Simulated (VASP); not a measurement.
# HfO2 (Fm-3m) in VASP: further runs

HfO2 is run at these levels: PBE; tasks: vibrations by perturbation theory.

Program: VASP 6.6.1. These are calculated values, not measurements. Logs are shortened: lines on timing, memory, paths and dates and some standing lists are left out, and cuts for length are marked.

**1. The cell of the first run**

The structure is cubic, space group Fm-3m (No. 225). The conventional cell has a = 5.091 Å, b = 5.091 Å, c = 5.091 Å, α = 90.00°, β = 90.00°, γ = 90.00°. Hf (site symmetry m-3m) has 8 O at 2.20 Å within 2.9 Å. Within 2.9 Å of O (site symmetry -43m) lie 4 Hf at 2.20 Å and 6 O at 2.55 Å.

**2. Vibrations by perturbation theory, PBE**

Contents of INCAR:

```
PREC = Accurate
ENCUT = 520
EDIFF = 1E-8
ISMEAR = 0
SIGMA = 0.01
LREAL = F
LASPH = T
NELM = 60
ALGO = Normal
ISIF = 2
LWAVE = F
LCHARG = F
GGA = PE
NBANDS = 18
IBRION = 8
NSW = 1
LEPSILON = T
```

Contents of KPOINTS:

```
Automatic mesh
0
Gamma
  8 8 8
```

Contents of POSCAR:

```
HfO2
1.0
    0.0000000000      2.5453710076      2.5453710076
    2.5453710076      0.0000000000      2.5453710076
    2.5453710076      2.5453710076      0.0000000000
Hf O
1 2
Direct
    0.0000000000      0.0000000000      0.0000000000
    0.2500000000      0.2500000000      0.2500000000
    0.7500000000      0.7500000000      0.7500000000
```

Potentials or basis: VASP PAW PBE potentials, release 64 (Hf_pv, O).

The run is started by

```
$ cat potpaw_PBE.64/Hf_pv/POTCAR potpaw_PBE.64/O/POTCAR > POTCAR
$ mpirun -np 1 vasp_std > vasp.out
```

OUTCAR:

```text
PREC = Accurate
   ENCUT = 520
   EDIFF = 1E-8
   ISMEAR = 0
   LREAL = F
   LASPH = T
   NELM = 60
   ISIF = 2
   GGA = PE
   IBRION = 8
   NSW = 1
   LEPSILON = T

 ion  position               nearest neighbor table
   1  0.000  0.000  0.000-   3 2.20   3 2.20   3 2.20   2 2.20   3 2.20   2 2.20   2 2.20   2 2.20

   2  0.250  0.250  0.250-   1 2.20   1 2.20   1 2.20   1 2.20
   3  0.750  0.750  0.750-   1 2.20   1 2.20   1 2.20   1 2.20

  LATTYP: Found a face centered cubic cell.
 ALAT       =     5.0907420152

  Lattice vectors:

 A1 = (   0.0000000000,   2.5453710076,   2.5453710076)
 A2 = (   2.5453710076,   0.0000000000,   2.5453710076)
 A3 = (   2.5453710076,   2.5453710076,   0.0000000000)

Analysis of symmetry for initial positions (statically):
=====================================================================
 Subroutine PRICEL returns:
 Original cell was already a primitive cell.

 Routine SETGRP: Setting up the symmetry group for a
 face centered cubic supercell.

 Subroutine GETGRP returns: Found 48 space group operations
 (whereof 48 operations were pure point group operations)
 out of a pool of 48 trial point group operations.

The static configuration has the point symmetry O_h .

Analysis of symmetry for dynamics (positions and initial velocities):
=====================================================================
 Subroutine PRICEL returns:
 Original cell was already a primitive cell.

 Routine SETGRP: Setting up the symmetry group for a
 face centered cubic supercell.

 Subroutine GETGRP returns: Found 48 space group operations
 (whereof 48 operations were pure point group operations)
 out of a pool of 48 trial point group operations.

The dynamic configuration has the point symmetry O_h .
[... 754 lines left out ...]
          XX          YY          ZZ          XY          YZ          ZX
  --------------------------------------------------------------------------------
  x     0.00000     0.00000     0.00000     0.00000     0.00000     0.00000
  y     0.00000     0.00000     0.00000     0.00000     0.00000     0.00000
  z     0.00000     0.00000     0.00000     0.00000     0.00000     0.00000

 PIEZOELECTRIC TENSOR (including local field effects)  for field in x, y, z        (C/m^2)
          XX          YY          ZZ          XY          YZ          ZX
  --------------------------------------------------------------------------------
  x     0.00000     0.00000     0.00000     0.00000     0.00000     0.00000
  y     0.00000     0.00000     0.00000     0.00000     0.00000     0.00000
  z     0.00000     0.00000     0.00000     0.00000     0.00000     0.00000

 BORN EFFECTIVE CHARGES (including local field effects) (in |e|, cummulative output)
 ---------------------------------------------------------------------------------
 ion    1
    1     5.51225     0.00000     0.00000
    2     0.00000     5.51225     0.00000
    3     0.00000     0.00000     5.51225
 ion    2
    1    -2.75612     0.00000     0.00000
    2     0.00000    -2.75612     0.00000
    3     0.00000     0.00000    -2.75612
 ion    3
    1    -2.75612     0.00000     0.00000
    2     0.00000    -2.75612     0.00000
    3     0.00000     0.00000    -2.75612

 INTERNAL STRAIN TENSOR FOR ION    3 for displacements in x,y,z  (eV/Angst):
          X           Y           Z          XY          YZ          ZX
  --------------------------------------------------------------------------------
  x     0.00000     0.00000     0.00000     0.00000     6.27553     0.00000
  y     0.00000     0.00000     0.00000     0.00000     0.00000     6.27553
  z     0.00000     0.00000     0.00000     6.27553     0.00000     0.00000

 SECOND DERIVATIVES (NOT SYMMETRIZED)
 ------------------------------------
               1X          1Y          1Z          2X          2Y          2Z          3X          3Y          3Z
  1X    -4.541184    0.000000    0.000000    2.270592    0.000000    0.000000    2.270592    0.000000    0.000000
  1Y     0.000000   -4.541184    0.000000    0.000000    2.270592    0.000000    0.000000    2.270592    0.000000
  1Z     0.000000    0.000000   -4.541184    0.000000    0.000000    2.270592    0.000000    0.000000    2.270592
  2X     2.257990    0.000000    0.000000  -10.433624    0.000000    0.000000    8.175634    0.000000    0.000000
  2Y     0.000000    2.257990    0.000000    0.000000  -10.433624    0.000000    0.000000    8.175634    0.000000
  2Z     0.000000    0.000000    2.257990    0.000000    0.000000  -10.433624    0.000000    0.000000    8.175634
  3X     2.257990    0.000000    0.000000    8.175634    0.000000    0.000000  -10.433624    0.000000    0.000000
  3Y     0.000000    2.257990    0.000000    0.000000    8.175634    0.000000    0.000000  -10.433624    0.000000
  3Z     0.000000    0.000000    2.257990    0.000000    0.000000    8.175634    0.000000    0.000000  -10.433624

 Eigenvectors and eigenvalues of the dynamical matrix
 ----------------------------------------------------

   1 f  =   16.859911 THz   105.933942 2PiTHz  562.386082 cm-1    69.726956 meV
             X         Y         Z           dx          dy          dz
      0.000000  0.000000  0.000000     0.000000    0.000000    0.000000
      1.272686  1.272686  1.272686     0.031900    0.706387    0.000000
      3.818057  3.818057  3.818057    -0.031900   -0.706387    0.000000
[... 43 lines left out ...]
   9 f/i=    0.006387 THz     0.040133 2PiTHz    0.213060 cm-1     0.026416 meV
             X         Y         Z           dx          dy          dz
      0.000000  0.000000  0.000000     0.734299   -0.554958   -0.009004
      1.272686  1.272686  1.272686     0.220463   -0.166618   -0.002703
      3.818057  3.818057  3.818057     0.220463   -0.166618   -0.002703

--------------------------------------------------------------------------------------------------------

 MACROSCOPIC STATIC DIELECTRIC TENSOR IONIC CONTRIBUTION
 ------------------------------------------------------
          36.776761     0.000000     0.000000
           0.000000    36.776761     0.000000
           0.000000     0.000000    36.776761
 ------------------------------------------------------

 ELASTIC MODULI CONTR FROM IONIC RELAXATION (kBar)
 Direction    XX          YY          ZZ          XY          YZ          ZX
 --------------------------------------------------------------------------------
 XX           0.0000      0.0000      0.0000      0.0000      0.0000      0.0000
 YY           0.0000      0.0000      0.0000      0.0000      0.0000      0.0000
 ZZ           0.0000      0.0000      0.0000      0.0000      0.0000      0.0000
 XY           0.0000      0.0000      0.0000   -205.6027     -0.0000      0.0000
 YZ           0.0000      0.0000      0.0000     -0.0000   -205.6027      0.0000
 ZX           0.0000      0.0000      0.0000      0.0000      0.0000   -205.6027
 --------------------------------------------------------------------------------

 PIEZOELECTRIC TENSOR IONIC CONTR  for field in x, y, z        (C/m^2)
          XX          YY          ZZ          XY          YZ          ZX
  --------------------------------------------------------------------------------
  x     0.00000     0.00000     0.00000     0.00000    -0.00000    -0.00000
  y     0.00000     0.00000     0.00000    -0.00000     0.00000     0.00000
  z     0.00000     0.00000     0.00000    -0.00000    -0.00000    -0.00000
```

OSZICAR:

```text
N       E                     dE             d eps       ncg     rms          rms(c)
DAV:   1     0.984116037018E+02    0.98412E+02   -0.12614E+04  1044   0.121E+03
DAV:   2    -0.317098942344E+02   -0.13012E+03   -0.12487E+03  1356   0.293E+02
DAV:   3    -0.360221319270E+02   -0.43122E+01   -0.42985E+01  1188   0.473E+01
DAV:   4    -0.360463781843E+02   -0.24246E-01   -0.24240E-01  1296   0.401E+00
[... 172 lines left out ...]
RMM:   9    -0.368301424000E+00   -0.54961E-06   -0.41621E-09  6266   0.212E-04    0.129E-04
RMM:  10    -0.368301015179E+00    0.40882E-06   -0.22326E-09  6443   0.801E-05    0.202E-05
RMM:  11    -0.368300983851E+00    0.31328E-07   -0.22851E-09  6532   0.330E-05    0.176E-05
RMM:  12    -0.368301004130E+00   -0.20278E-07    0.23275E-09  6510   0.286E-05    0.293E-06
RMM:  13    -0.368301001036E+00    0.30935E-08   -0.14991E-08  6444   0.242E-05    0.182E-06
 Linear response finished
```

stdout:

```text
POSCAR found type information on POSCAR HfO
 POSCAR found :  2 types and       3 ions
 scaLAPACK will be used
 LDA part: xc-table for (Slater+PW92), standard interpolation
 POSCAR, INCAR and KPOINTS ok, starting setup
 FFT: planning ... GRIDC
 FFT: planning ... GRID_SOFT
 FFT: planning ... GRID
 WAVECAR not read
 entering main loop
[... 23 lines left out ...]
  Direction:   3
 dielectric tensor                  component  3 :     0.004     0.034     5.259
 Linear response DOF=           2
 Linear response progress:
 first order change of Fermi-energy  -0.30303E-03
 force on displaced ion       1 direction 1 :  -4.541   0.000   0.000
 Born effective charge ion    1 direction 1 :   5.512   0.000   0.000
 Linear response progress:
 first order change of Fermi-energy  -0.29398E-04
 force on displaced ion       2 direction 1 : -10.434   0.000   0.000
 Born effective charge ion    2 direction 1 :  -2.756   0.000   0.000
 Born effective charges drift removed
 Linear response finished
```

It took 4 min on 1 thread of Intel Xeon Platinum 8488C (Sapphire Rapids), shared host; peak memory 0.29 GiB.

Results:

| Quantity | Value |
| --- | --- |
| Electronic dielectric tensor (diagonal) | 5.26 |
| Born charges (mean of the diagonal) | Hf +5.51; O -2.76 e |
| Highest phonon frequency at Γ, LO-TO splitting left out | 562 cm⁻¹ |

Phonon frequencies in cm⁻¹ (negative: imaginary):
```csv
q point,frequencies
"(0.000, 0.000, 0.000)",0 0 0 213 213 213 562 562 562
```

Electronic dielectric tensor:
```
5.26 0.00 0.00
0.00 5.26 0.00
0.00 0.00 5.26
```

Born effective charge tensors (e):
atom 1, Hf
```
5.51 0.00 0.00
0.00 5.51 0.00
0.00 0.00 5.51
```
atom 2, O
```
-2.76  0.00  0.00
 0.00 -2.76  0.00
 0.00  0.00 -2.76
```
atom 3, O
```
-2.76  0.00  0.00
 0.00 -2.76  0.00
 0.00  0.00 -2.76
```

Caveat: the cell wasn't relaxed at this level first, which shifts response properties; spin-orbit coupling is left out, which moves the levels of the heavy elements.

(Continued in part 2 of 2.)
